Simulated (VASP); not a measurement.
# ZnS (F-43m) in VASP: a series of runs

The runs below take ZnS through vibrations by perturbation theory, with PBE.

All numbers are computed with VASP 6.6.1; they aren't measurements. Logs are shortened: lines on timing, memory, paths and dates and some standing lists are left out, and cuts for length are marked.

## Step 1: The cell of the first run

It takes space group F-43m (No. 216, cubic). Conventional cell: a = 5.444 Å, b = 5.444 Å, c = 5.444 Å, α = 90.00°, β = 90.00°, γ = 90.00°. Zn (site symmetry -43m) has 4 S at 2.36 Å within 3.1 Å. Within 3.1 Å of S (site symmetry -43m) lie 4 Zn at 2.36 Å.

## Step 2: Vibrations by perturbation theory, PBE

Input file INCAR:

```
PREC = Accurate ; ENCUT = 500
EDIFF = 1E-8 ; ISMEAR = 0
SIGMA = 0.01 ; LREAL = F
LASPH = T ; NELM = 120
ALGO = Normal ; ISIF = 2
LWAVE = F ; LCHARG = F
GGA = PE ; IBRION = 8
NSW = 1 ; LEPSILON = T
GGA_COMPAT = F
```

Input file KPOINTS:

```
regular mesh
0
Gamma
  10 10 10
```

Input file POSCAR:

```
ZnS
1.0
    0.0000000000      2.7217981017      2.7217981017
    2.7217981017      0.0000000000      2.7217981017
    2.7217981017      2.7217981017      0.0000000000
Zn S
1 1
Direct
    0.2500000000      0.2500000000      0.2500000000
    0.0000000000      0.0000000000      0.0000000000
```

Potentials or basis: VASP PAW PBE potentials, release 64 (Zn, S).

Launch:

```bash
cat potpaw_PBE.64/Zn/POTCAR potpaw_PBE.64/S/POTCAR > POTCAR
mpirun -np 1 vasp_std > vasp.out
```

OUTCAR:

```text
PREC = Accurate
   ENCUT = 500
   EDIFF = 1E-8
   ISMEAR = 0
   LREAL = F
   LASPH = T
   NELM = 120
   ISIF = 2
   GGA = PE
   IBRION = 8
   NSW = 1
   LEPSILON = T

 ion  position               nearest neighbor table
   1  0.250  0.250  0.250-   2 2.36   2 2.36   2 2.36   2 2.36
   2  0.000  0.000  0.000-   1 2.36   1 2.36   1 2.36   1 2.36

  LATTYP: Found a face centered cubic cell.
 ALAT       =     5.4435962034

  Lattice vectors:

 A1 = (   0.0000000000,   2.7217981017,   2.7217981017)
 A2 = (   2.7217981017,   0.0000000000,   2.7217981017)
 A3 = (   2.7217981017,   2.7217981017,   0.0000000000)

Analysis of symmetry for initial positions (statically):
=====================================================================
 Subroutine PRICEL returns:
 Original cell was already a primitive cell.

 Routine SETGRP: Setting up the symmetry group for a
 face centered cubic supercell.

 Subroutine GETGRP returns: Found 24 space group operations
 (whereof 24 operations were pure point group operations)
 out of a pool of 48 trial point group operations.

The static configuration has the point symmetry T_d .

Analysis of symmetry for dynamics (positions and initial velocities):
=====================================================================
 Subroutine PRICEL returns:
 Original cell was already a primitive cell.

 Routine SETGRP: Setting up the symmetry group for a
 face centered cubic supercell.

 Subroutine GETGRP returns: Found 24 space group operations
 (whereof 24 operations were pure point group operations)
 out of a pool of 48 trial point group operations.

The dynamic configuration has the point symmetry T_d .

 Subroutine INISYM returns: Found 24 space group operations
 (whereof 24 operations are pure point group operations),
 and found     1 'primitive' translations

----------------------------------------------------------------------------------------

                                     Primitive cell

  volume of cell :      40.3272

  direct lattice vectors                    reciprocal lattice vectors
     0.000000000  2.721798102  2.721798102    -0.183702090  0.183702090  0.183702090
     2.721798102  0.000000000  2.721798102     0.183702090 -0.183702090  0.183702090
     2.721798102  2.721798102  0.000000000     0.183702090  0.183702090 -0.183702090

  length of vectors
     3.849203789  3.849203789  3.849203789     0.318181353  0.318181353  0.318181353

  position of ions in fractional coordinates (direct lattice)
     0.250000000  0.250000000  0.250000000
     0.000000000  0.000000000  0.000000000

  ion indices of the primitive-cell ions
   primitive index   ion index
                 1           1
                 2           2

----------------------------------------------------------------------------------------

 KPOINTS: regular mesh

Automatic generation of k-mesh.
 Grid dimensions read from file:
 generate k-points for:   10   10   10

 Generating k-lattice:

  Cartesian coordinates                     Fractional coordinates (reciprocal lattice)
    -0.018370209  0.018370209  0.018370209     0.100000000  0.000000000  0.000000000
     0.018370209 -0.018370209  0.018370209     0.000000000  0.100000000  0.000000000
     0.018370209  0.018370209 -0.018370209     0.000000000  0.000000000  0.100000000

[... 530 lines left out ...]
  ---------------------------------------------------
  free energy    TOTEN  =        -0.59762219 eV

  energy without entropy =       -0.59762219

------------------------ aborting loop because EDIFF is reached ----------------------------------------

--------------------------------------- Ionic step        2  -------------------------------------------

------------------------ aborting loop because EDIFF is reached ----------------------------------------

--------------------------------------- Ionic step        3  -------------------------------------------

------------------------ aborting loop because EDIFF is reached ----------------------------------------

 PIEZOELECTRIC TENSOR FIELD DIRECTION 3  (e Angst)
 -----------------------------------------------------------------------------
    -0.00087  1.71738  0.00000           ( -0.00000 -0.01770  0.00000)
     1.71738 -0.00087  0.00000           ( -0.01770 -0.00000  0.00000)
     0.00000  0.00000 -0.00007           (  0.00000  0.00000 -0.00000)

 PIEZOELECTRIC TENSOR FIELD DIRECTION 3  (C/m^2)
 -----------------------------------------------------------------------------
    -0.00034  0.68231  0.00000
     0.68231 -0.00034  0.00000
     0.00000  0.00000 -0.00003

--------------------------------------- Ionic step        4  -------------------------------------------

------------------------ aborting loop because EDIFF is reached ----------------------------------------

[... ionic steps 5 to 6 ...]

--------------------------------------- Ionic step        7  -------------------------------------------

 Free energy of the ion-electron system (eV)
  ---------------------------------------------------
  ---------------------------------------------------
  free energy    TOTEN  =        -0.10580150 eV

  energy without entropy =       -0.10580150

------------------------ aborting loop because EDIFF is reached ----------------------------------------

 INTERNAL STRAIN TENSOR  FOR ION    2  DIRECTION 1   (eV/Angst):
 -----------------------------------------------------------------------------
    -0.01199  0.00000  0.00000
     0.00000  0.01256  4.78509
     0.00000  4.78509  0.01256

 MACROSCOPIC STATIC DIELECTRIC TENSOR (including local field effects in DFT)
 ------------------------------------------------------
           5.947582    -0.000000     0.000000
          -0.000000     5.947582     0.000000
           0.000000     0.000000     5.947582
 ------------------------------------------------------

 PIEZOELECTRIC TENSOR (including local field effects)  for field in x, y, z        (e  Angst)
          XX          YY          ZZ          XY          YZ          ZX
  --------------------------------------------------------------------------------
  x    -0.00000     0.00000     0.00000     0.00000     1.72783     0.00000
  y     0.00000    -0.00000     0.00000     0.00000     0.00000     1.72783
  z     0.00000     0.00000    -0.00000     1.72783     0.00000     0.00000

 PIEZOELECTRIC TENSOR (including local field effects)  for field in x, y, z        (C/m^2)
          XX          YY          ZZ          XY          YZ          ZX
  --------------------------------------------------------------------------------
  x    -0.00000     0.00000     0.00000     0.00000     0.68646     0.00000
  y     0.00000    -0.00000     0.00000     0.00000     0.00000     0.68646
  z     0.00000     0.00000    -0.00000     0.68646     0.00000     0.00000

 BORN EFFECTIVE CHARGES (including local field effects) (in |e|, cummulative output)
 ---------------------------------------------------------------------------------
 ion    1
    1     2.03680     0.00000    -0.00000
    2    -0.00000     2.03680     0.00000
    3    -0.00000     0.00000     2.03680
 ion    2
    1    -2.03680     0.00000     0.00000
    2     0.00000    -2.03680    -0.00000
    3     0.00000    -0.00000    -2.03680

 INTERNAL STRAIN TENSOR FOR ION    2 for displacements in x,y,z  (eV/Angst):
          X           Y           Z          XY          YZ          ZX
  --------------------------------------------------------------------------------
  x    -0.00000     0.00000     0.00000     0.00000     4.78509     0.00000
  y     0.00000    -0.00000     0.00000     0.00000     0.00000     4.78509
  z     0.00000     0.00000    -0.00000     4.78509     0.00000     0.00000

 SECOND DERIVATIVES (NOT SYMMETRIZED)
 ------------------------------------
               1X          1Y          1Z          2X          2Y          2Z
  1X    -5.307030    0.000000    0.000000    5.307030    0.000000    0.000000
  1Y     0.000000   -5.307030    0.000000    0.000000    5.307030    0.000000
  1Z     0.000000    0.000000   -5.307030    0.000000    0.000000    5.307030
  2X     5.385881    0.000000    0.000000   -5.385881    0.000000    0.000000
  2Y     0.000000    5.385881    0.000000    0.000000   -5.385881    0.000000
  2Z     0.000000    0.000000    5.385881    0.000000    0.000000   -5.385881

 Eigenvectors and eigenvalues of the dynamical matrix
 ----------------------------------------------------

   1 f  =    7.802960 THz    49.027443 2PiTHz  260.278726 cm-1    32.270435 meV
             X         Y         Z           dx          dy          dz
      1.360899  1.360899  1.360899     0.000000    0.570777    0.000000
      0.000000  0.000000  0.000000     0.000000   -0.821105    0.000000
[... 21 lines left out ...]
   6 f/i=    0.026968 THz     0.169443 2PiTHz    0.899543 cm-1     0.111529 meV
             X         Y         Z           dx          dy          dz
      1.360899  1.360899  1.360899     0.000000    0.000000    0.821105
      0.000000  0.000000  0.000000     0.000000    0.000000    0.570777

--------------------------------------------------------------------------------------------------------

 MACROSCOPIC STATIC DIELECTRIC TENSOR IONIC CONTRIBUTION
 ------------------------------------------------------
           3.481673    -0.000000    -0.000000
          -0.000000     3.481673     0.000000
          -0.000000     0.000000     3.481673
 ------------------------------------------------------

 ELASTIC MODULI CONTR FROM IONIC RELAXATION (kBar)
 Direction    XX          YY          ZZ          XY          YZ          ZX
 --------------------------------------------------------------------------------
 XX          -0.0000     -0.0000     -0.0000      0.0000      0.0000      0.0000
 YY          -0.0000     -0.0000     -0.0000      0.0000      0.0000      0.0000
 ZZ          -0.0000     -0.0000     -0.0000      0.0000      0.0000      0.0000
 XY           0.0000      0.0000      0.0000   -170.0421      0.0000      0.0000
 YZ           0.0000      0.0000      0.0000      0.0000   -170.0421      0.0000
 ZX           0.0000      0.0000      0.0000      0.0000      0.0000   -170.0421
 --------------------------------------------------------------------------------

 PIEZOELECTRIC TENSOR IONIC CONTR  for field in x, y, z        (C/m^2)
          XX          YY          ZZ          XY          YZ          ZX
  --------------------------------------------------------------------------------
  x     0.00000     0.00000     0.00000     0.00000    -0.72401     0.00000
  y     0.00000     0.00000     0.00000    -0.00000     0.00000    -0.72401
  z     0.00000     0.00000     0.00000    -0.72401     0.00000    -0.00000
```

It took 19 min on 1 thread of Intel Xeon 8259CL, shared host; peak memory 0.35 GiB.

What came out:

| Quantity | Value |
| --- | --- |
| Electronic dielectric tensor (diagonal) | 5.95 |
| Born charges (mean of the diagonal) | Zn +2.04; S -2.04 e |
| Highest phonon frequency at Γ, LO-TO splitting left out | 260 cm⁻¹ |

Phonon frequencies in cm⁻¹ (negative: imaginary):
```tsv
q point	frequencies
(0.000, 0.000, 0.000)	-1 -1 -1 260 260 260
```

Electronic dielectric tensor:
```
5.95 0.00 0.00
0.00 5.95 0.00
0.00 0.00 5.95
```

Born effective charge tensors (e):
atom 1, Zn
```
2.04 0.00 0.00
0.00 2.04 0.00
0.00 0.00 2.04
```
atom 2, S
```
-2.04  0.00  0.00
 0.00 -2.04  0.00
 0.00  0.00 -2.04
```

(Continued in part 2 of 2.)
